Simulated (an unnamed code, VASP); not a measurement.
## Sc3Ge: VASP beside the unnamed code

INCAR

```
SYSTEM = Sc3Ge
PREC = Accurate ; ENCUT = 600
EDIFF = 1E-7 ; ISMEAR = 0
SIGMA = 0.1 ; LREAL = .False.
LASPH = .True. ; NELM = 60
ALGO = Normal ; ISIF = 3
LWAVE = .False. ; LCHARG = .False.
GGA = PE ; IBRION = 2
NSW = 90 ; EDIFFG = -0.04
```

Contents of KPOINTS:

```
Automatic mesh
0
Gamma
  4 4 4
  0 0 0
```

File POSCAR:

```
Sc3Ge
1.0
    0.0000000000      3.6782244400      3.6782244400
    3.6782244400      0.0000000000      3.6782244400
    3.6782244400      3.6782244400      0.0000000000
Sc Ge
3 1
Direct
    0.2500000000      0.2500000000      0.2500000000
    0.7500000000      0.7500000000      0.7500000000
    0.5000000000      0.5000000000      0.5000000000
    0.0000000000      0.0000000000      0.0000000000
```

Input for the unnamed code:

```yaml
crystal:
  lattice:
    - [0.0, 3.67822444, 3.67822444]
    - [3.67822444, 0.0, 3.67822444]
    - [3.67822444, 3.67822444, 0.0]
  atoms:
    - { symbol: Sc, position: [0.25, 0.25, 0.25] }
    - { symbol: Sc, position: [0.75, 0.75, 0.75] }
    - { symbol: Sc, position: [0.5, 0.5, 0.5] }
    - { symbol: Ge, position: [0.0, 0.0, 0.0] }
basis:
  ecutwfc: 420
kpoints:
  mp_grid: { grid: [4, 4, 4] }
hamiltonian:
  xc: pbe
scf:
  occupations: { method: gaussian, width: 0.1 }
  lower_state_search: "off"
output:
  forces: true
  stress: true
  eigenvalues: true
relax:
  adjacent_minimum: "off"
  f_tol: 0.04
  max_steps: 70
  cell: { stress_tol: 0.4 }
```

Change from the starting cell: species swapped into the Na3In type (Fm-3m, No. 225).

Alike in both runs: task relaxation of cell and atoms; functional PBE; k mesh 4 × 4 × 4; occupations gaussian, width 0.1 eV; no spin polarisation.

|  | VASP | unnamed code |
| --- | --- | --- |
| version | VASP 6.6.1 | unnamed code |
| potentials or method | VASP PAW PBE potentials, release 64 (Sc_sv, Ge_d) | scalar-relativistic, plane waves, PAW |
| plane-wave cutoff (eV) | 600 | 420 |
| valence electrons in the cell | 47 | 47 |

|  | VASP | unnamed code | unnamed code less VASP |
| --- | --- | --- | --- |
| gap on the k mesh at the Fermi level, each at its own relaxed structure (eV) | none | none | - |
| relaxed volume (Å³/atom) | 20.57 | 20.57 | -0.007 |
| relaxed length of the cell vector where the two differ most in proportion (Å) | 4.882 | 4.882 | -0.0005 |

A gap of «none» marks a metal or a gap that the smearing closes.

The k mesh is coarse, so the values compare programs but aren't converged. Noted on VASP's run: the volume moved by over 15 %.

Cost of the runs:

|  | VASP | unnamed code |
| --- | --- | --- |
| wall time | not given | 8.9 s |
| run on | 1 core | 1 thread |
| processor | Intel Xeon Platinum 8488C (Sapphire Rapids) | Arm Neoverse V1 |
| launch command | `mpirun -np 1 vasp_std > vasp.out` | `dft run input.yaml --threads 1 --pin off --max-ram 2560MiB --backend cpu --events-out ev --progress --plain --runs-dir out` |

Each run was timed once on a shared host, so it is rough. The unnamed code's time covers its whole relaxation, of 5 steps. The unnamed code was a development build. These times show the scale of the cost.
